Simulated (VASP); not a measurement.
Here is a VASP 6.6.1 calculation.

The input INCAR:

```
PREC = Accurate
ENCUT = 500
EDIFF = 1E-6
ISMEAR = 0
SIGMA = 0.1
LREAL = False
LASPH = True
NELM = 200
ALGO = Normal
ISIF = 2
LWAVE = False
LCHARG = True
ISPIN = 2
MAGMOM = 0 1 1 1 1
LORBIT = 11
LMAXMIX = 4
GGA = PE
LELF = True
LVHAR = True
NBANDS = 34
GGA_COMPAT = False
```

The input KPOINTS:

```
Automatic mesh
0
Gamma
  4 4 4
```

File POSCAR:

```
BPd4
1.0
   -2.6560983935      2.6560983935      2.6560983935
    2.6560983935     -2.6560983935      2.6560983935
    2.6560983935      2.6560983935     -2.6560983935
B Pd
1 4
Direct
    0.0000000000      0.0000000000      0.0000000000
    0.5000000000      0.5000000000      0.5000000000
    0.0000000000      0.0000000000      0.5000000000
    0.0000000000      0.5000000000      0.0000000000
    0.5000000000      0.0000000000      0.0000000000
```

Potentials or basis: VASP PAW PBE potentials, release 64 (B, Pd).

Command:

```sh
$ cat potpaw_PBE.64/B/POTCAR potpaw_PBE.64/Pd/POTCAR > POTCAR
$ mpirun -np 1 vasp_std > vasp.out
```

Task: Predict the net moment.

Result: 0.00 μB per cell.

Task: Predict the pressure.

Result: -0.3 GPa.

Caveat: the k points lie up to 0.42 Å⁻¹ apart.

Time and hardware: the PBE single point behind this (5 atoms in its input) needed 60 s on one MPI rank of Intel Xeon 8481C. The host was shared with other jobs.
